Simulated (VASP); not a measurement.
# SiC (F-43m) in VASP: single point with PBE

Aim: the single point of SiC with PBE.

All numbers are computed with VASP 6.6.1; they aren't measurements. Logs are shortened: lines on timing, memory, paths and dates and some standing lists are left out, and cuts for length are marked.

## 1. The cell of the first run

The structure is cubic, space group F-43m (No. 216). The conventional cell has a = 4.380 Å, b = 4.380 Å, c = 4.380 Å, α = 90.00°, β = 90.00°, γ = 90.00°. Si (site symmetry -43m) has 4 C at 1.90 Å within 2.5 Å. Within 2.5 Å of C (site symmetry -43m) lie 4 Si at 1.90 Å.

## 2. Single point, PBE

Contents of INCAR:

```
  PREC = Accurate
  ENCUT = 520
  EDIFF = 1E-7
  ISMEAR = 0
  SIGMA = 0.02
  LREAL = False
  LASPH = True
  NELM = 80
  ALGO = Normal
  ISIF = 2
  LWAVE = False
  LCHARG = True
  GGA = PE
  LELF = True
  LVHAR = True
  NBANDS = 11
```

Contents of KPOINTS:

```
regular mesh
0
Gamma
  10 10 10
```

Contents of POSCAR:

```
SiC
1.0
    0.0000000000      2.1898629697      2.1898629697
    2.1898629697      0.0000000000      2.1898629697
    2.1898629697      2.1898629697      0.0000000000
Si C
1 1
Direct
    0.7500000000      0.7500000000      0.7500000000
    0.0000000000      0.0000000000      0.0000000000
```

Potentials or basis: VASP PAW PBE potentials, release 64 (Si, C).

The run is started by

```
> cat potpaw_PBE.64/Si/POTCAR potpaw_PBE.64/C/POTCAR > POTCAR
> mpirun -np 1 vasp_std > vasp.out
```

OUTCAR:

```text
PREC = Accurate
   ENCUT = 520
   EDIFF = 1E-7
   ISMEAR = 0
   LREAL = False
   LASPH = True
   NELM = 80
   ISIF = 2
   GGA = PE

 ion  position               nearest neighbor table
   1  0.750  0.750  0.750-   2 1.90   2 1.90   2 1.90   2 1.90
   2  0.000  0.000  0.000-   1 1.90   1 1.90   1 1.90   1 1.90

  LATTYP: Found a face centered cubic cell.
 ALAT       =     4.3797259394

  Lattice vectors:

 A1 = (   0.0000000000,   2.1898629697,   2.1898629697)
 A2 = (   2.1898629697,   0.0000000000,   2.1898629697)
 A3 = (   2.1898629697,   2.1898629697,   0.0000000000)

Analysis of symmetry for initial positions (statically):
=====================================================================
 Subroutine PRICEL returns:
 Original cell was already a primitive cell.

 Routine SETGRP: Setting up the symmetry group for a
 face centered cubic supercell.

 Subroutine GETGRP returns: Found 24 space group operations
 (whereof 24 operations were pure point group operations)
 out of a pool of 48 trial point group operations.

The static configuration has the point symmetry T_d .

Analysis of symmetry for dynamics (positions and initial velocities):
=====================================================================
 Subroutine PRICEL returns:
 Original cell was already a primitive cell.

 Routine SETGRP: Setting up the symmetry group for a
 face centered cubic supercell.

 Subroutine GETGRP returns: Found 24 space group operations
 (whereof 24 operations were pure point group operations)
 out of a pool of 48 trial point group operations.

The dynamic configuration has the point symmetry T_d .

 Subroutine INISYM returns: Found 24 space group operations
 (whereof 24 operations are pure point group operations),
 and found     1 'primitive' translations

----------------------------------------------------------------------------------------

                                     Primitive cell

  volume of cell :      21.0030

  direct lattice vectors                    reciprocal lattice vectors
     0.000000000  2.189862970  2.189862970    -0.228324789  0.228324789  0.228324789
     2.189862970  0.000000000  2.189862970     0.228324789 -0.228324789  0.228324789
     2.189862970  2.189862970  0.000000000     0.228324789  0.228324789 -0.228324789

  length of vectors
     3.096933911  3.096933911  3.096933911     0.395470135  0.395470135  0.395470135

  position of ions in fractional coordinates (direct lattice)
     0.750000000  0.750000000  0.750000000
     0.000000000  0.000000000  0.000000000

  ion indices of the primitive-cell ions
   primitive index   ion index
                 1           1
                 2           2

----------------------------------------------------------------------------------------

 KPOINTS: regular mesh

Automatic generation of k-mesh.
 Grid dimensions read from file:
 generate k-points for:   10   10   10

 Generating k-lattice:

  Cartesian coordinates                     Fractional coordinates (reciprocal lattice)
    -0.022832479  0.022832479  0.022832479     0.100000000  0.000000000  0.000000000
     0.022832479 -0.022832479  0.022832479     0.000000000  0.100000000  0.000000000
     0.022832479  0.022832479 -0.022832479     0.000000000  0.000000000  0.100000000

  Length of vectors
     0.039547013  0.039547013  0.039547013

  Shift w.r.t. Gamma in fractional coordinates (k-lattice)
     0.000000000  0.000000000  0.000000000

 Subroutine IBZKPT returns following result:
 ===========================================

 Found     47 irreducible k-points:

 Following reciprocal coordinates:
            Coordinates               Weight
  0.000000  0.000000  0.000000      1.000000
  0.100000  0.000000  0.000000      8.000000
  0.200000  0.000000  0.000000      8.000000
  0.300000  0.000000  0.000000      8.000000
  0.400000  0.000000  0.000000      8.000000
  0.500000  0.000000  0.000000      4.000000
[... 16 lines left out ...]
  0.300000  0.300000  0.000000      6.000000
  0.400000  0.300000  0.000000     24.000000
 [... further k-points ...]
   k-points           NKPTS =     47   k-points in BZ     NKDIM =     47   number of bands    NBANDS=     11
   number of dos      NEDOS =    301   number of ions     NIONS =      2
   total plane-waves  NPLWV =  13824
   dimension x,y,z NGX =    24 NGY =   24 NGZ =   24
   dimension x,y,z NGXF=    48 NGYF=   48 NGZF=   48
   ions per type =               1   1
   NGX,Y,Z   is equivalent  to a cutoff of  12.88, 12.88, 12.88 a.u.
   NGXF,Y,Z  is equivalent  to a cutoff of  25.77, 25.77, 25.77 a.u.
 SYSTEM =  unknown system
   PREC   = accura    normal or accurate (medium, high low for compatibility)
   ISTART =      0    job   : 0-new  1-cont  2-samecut
   ICHARG =      2    charge: 1-file 2-atom 10-const
   ISPIN  =      1    spin polarized calculation?
   LNONCOLLINEAR =      F non collinear calculations
   LSORBIT =      F    spin-orbit coupling
   LASPH  =      T    aspherical Exc in radial PAW
   ENCUT  =  520.0 eV  38.22 Ry    6.18 a.u.   5.76  5.76  5.76*2*pi/ulx,y,z
   NELM   =     80;   NELMIN=  2; NELMDL= -5     # of ELM steps
   EDIFF  = 0.1E-06   stopping-criterion for ELM
   LREAL  =      F    real-space projection
   EDIFFG = 0.1E-05   stopping-criterion for IOM
   NSW    =      0    number of steps for IOM
   IBRION =     -1    ionic relax: 0-MD 1-quasi-New 2-CG
   NFREE  =      0    steps in history (QN), initial steepest desc. (CG)
   ISIF   =      2    stress and relaxation
   ISYM   =      2    0-nonsym 1-usesym 2-fastsym
   POTIM  = 0.5000    time-step for ionic-motion
   TEBEG  =    0.0;   TEEND  =   0.0 temperature during run
   PSTRESS=    0.0 pullay stress
   NELECT =       8.0000    total number of electrons
   NUPDOWN=      -1.0000    fix difference up-down
   EMIN   =  10.00;   EMAX   =-10.00  energy-range for DOS
   EFERMI =   0.00;   METHOD = LEGACY
   ISMEAR =     0;   SIGMA  =   0.02  broadening in eV -4-tet -1-fermi 0-gaus
   EFERMI_NEDOS =   21; number of points for ismear=-14 and -15
   IALGO  =     38    algorithm
   IMIX   =      4    mixing-type and parameters
     AMIX     =   0.40;   BMIX     =  1.00
     AMIX_MAG =   1.60;   BMIX_MAG =  1.00
  volume/ion in A,a.u.               =      10.50        70.87
  Fermi-wavevector in a.u.,A,eV,Ry     =   1.186710  2.242556 19.160817  1.408280
  Thomas-Fermi vector in A             =   2.322877
   LORBIT       =      0    0 simple, 1 ext, 2 COOP (PROOUT), +10 PAW based schemes
   GGA     = PE    functional components
   LHFCALC =     F    Hartree Fock is set to
   AEXX    =    0.0000 exact exchange contribution
   IVDW    =     0    specifies the selected vdW correction
   LEPSILON=     F    determine dielectric tensor
   LRPA    =     F    only Hartree local field effects (RPA)
 non-spin polarized calculation
 Gauss-broadening in eV      SIGMA  =   0.02
  energy-cutoff  :      520.00
  volume of cell :       21.00
 maximum number of plane-waves:       588
   NGX = 11   NGY = 11   NGZ = 11

 number of electron       8.0000001 magnetization

 Free energy of the ion-electron system (eV)
  ---------------------------------------------------
  ext. energy  EPLUGINS =         0.00000000
  ---------------------------------------------------
  free energy    TOTEN  =       -15.06083296 eV

  energy without entropy =      -15.06083296  energy(sigma->0) =      -15.06083296

 E-fermi :   8.0360     XC(G=0): -11.2911

 val. band max:        7.9404114627   @ k =   0.0000   0.0000   0.0000
 cond. band min:       9.3110741744   @ k =   0.5000   0.5000   0.0000
 fundamental gap:      1.3706627117
 Fermi energy:         8.0359621350

 k-point     1 :       0.0000    0.0000    0.0000
  band No.  band energies     occupation
      1      -7.3462      2.00000
      2       7.9404      2.00000
      3       7.9404      2.00000
      4       7.9404      2.00000
      5      13.9997      0.00000
      6      15.1449      0.00000
      7      15.1449      0.00000
      8      15.1449      0.00000
      9      22.3601      0.00000
     10      22.3601      0.00000
     11      24.1908      0.00000

 k-point     2 :       0.1000    0.0000    0.0000
  band No.  band energies     occupation
      1      -7.1532      2.00000
      2       6.9337      2.00000
      3       7.8071      2.00000
      4       7.8071      2.00000
      5      14.2823      0.00000
      6      15.3860      0.00000
      7      15.3860      0.00000
      8      15.4000      0.00000
      9      21.4263      0.00000
     10      21.4263      0.00000
     11      24.0915      0.00000

 k-point     3 :       0.2000    0.0000    0.0000
  band No.  band energies     occupation
      1      -6.5828      2.00000
      2       4.8285      2.00000
      3       7.5013      2.00000
      4       7.5013      2.00000
      5      14.0122      0.00000
      6      15.7485      0.00000
      7      15.7485      0.00000
      8      16.5852      0.00000
      9      20.7662      0.00000
     10      20.7662      0.00000
     11      23.2152      0.00000

 k-point     4 :       0.3000    0.0000    0.0000
  band No.  band energies     occupation
      1      -5.6710      2.00000
      2       2.5385      2.00000
      3       7.1864      2.00000
      4       7.1864      2.00000
      5      13.6039      0.00000
      6      15.6305      0.00000
      7      15.6305      0.00000
      8      17.5771      0.00000
      9      21.5625      0.00000
     10      21.5625      0.00000
     11      22.9283      0.00000
[... 239 lines left out ...]
 k-point    22 :      -0.2000    0.2000    0.0000
  band No.  band energies     occupation
      1      -5.3648      2.00000
      2       3.1632      2.00000
      3       4.7524      2.00000
      4       7.2933      2.00000
      5      14.4260      0.00000
      6      15.8207      0.00000
      7      16.2214      0.00000
      8      16.9769      0.00000
      9      19.4075      0.00000
     10      23.2150      0.00000
     11      26.9258      0.00000

 k-point    23 :       0.3000    0.3000    0.0000
  band No.  band energies     occupation
      1      -5.1016      2.00000
      2       3.5865      2.00000
      3       5.5994      2.00000
      4       5.5994      2.00000
      5      11.0846      0.00000
      6      13.4961      0.00000
      7      19.3288      0.00000
      8      19.3288      0.00000
      9      20.1806      0.00000
     10      24.9165      0.00000
     11      29.4514      0.00000

 k-point    24 :       0.4000    0.3000    0.0000
  band No.  band energies     occupation
      1      -4.2446      2.00000
      2       2.3770      2.00000
      3       4.8191      2.00000
      4       5.3393      2.00000
      5      10.7989      0.00000
      6      13.5031      0.00000
      7      19.4030      0.00000
      8      19.7316      0.00000
      9      21.5348      0.00000
     10      25.8803      0.00000
     11      28.9681      0.00000

 [... further k-points ...]
[... 5 lines left out ...]
  --------------------------------------------------------------------------------------
  -------------------------------------------------------------------------------------
  Total       -0.0063411     -0.0063411     -0.0063411     -0.0000000      0.0000000     -0.0000000
  in kB       -0.4837194     -0.4837194     -0.4837194     -0.0000000      0.0000000     -0.0000000
  external PRESSURE =      -0.4837194 kB  Pullay stress =       0.0000000 kB

 VOLUME and BASIS-vectors are now :
 -----------------------------------------------------------------------------
  energy-cutoff  :      520.00
  volume of cell :       21.00
      direct lattice vectors                 reciprocal lattice vectors
     0.000000000  2.189862970  2.189862970    -0.228324789  0.228324789  0.228324789
     2.189862970  0.000000000  2.189862970     0.228324789 -0.228324789  0.228324789
     2.189862970  2.189862970  0.000000000     0.228324789  0.228324789 -0.228324789

 POSITION                                       TOTAL-FORCE (eV/Angst)
 -----------------------------------------------------------------------------------
      3.28479      3.28479      3.28479         0.000000      0.000000      0.000000
      0.00000      0.00000      0.00000        -0.000000     -0.000000     -0.000000
 -----------------------------------------------------------------------------------
    total drift:                                0.000000      0.000000      0.000000

  FREE ENERGIE OF THE ION-ELECTRON SYSTEM (eV)
  ---------------------------------------------------
  free  energy   TOTEN  =       -15.0608329562 eV

  energy  without entropy=      -15.0608329562  energy(sigma->0) =      -15.06083296
```

Wall time 4.4 s (1 thread of Intel Xeon 6975P-C (Granite Rapids), shared host); peak memory 0.13 GiB.

What came out:

```yaml
Free_energy: -15.0608 eV
Pressure: 0.0 GPa
Band_gap_on_the_k_mesh: 1.37 eV, indirect (least direct gap 4.53 eV)
```

A k mesh can miss the band edges.
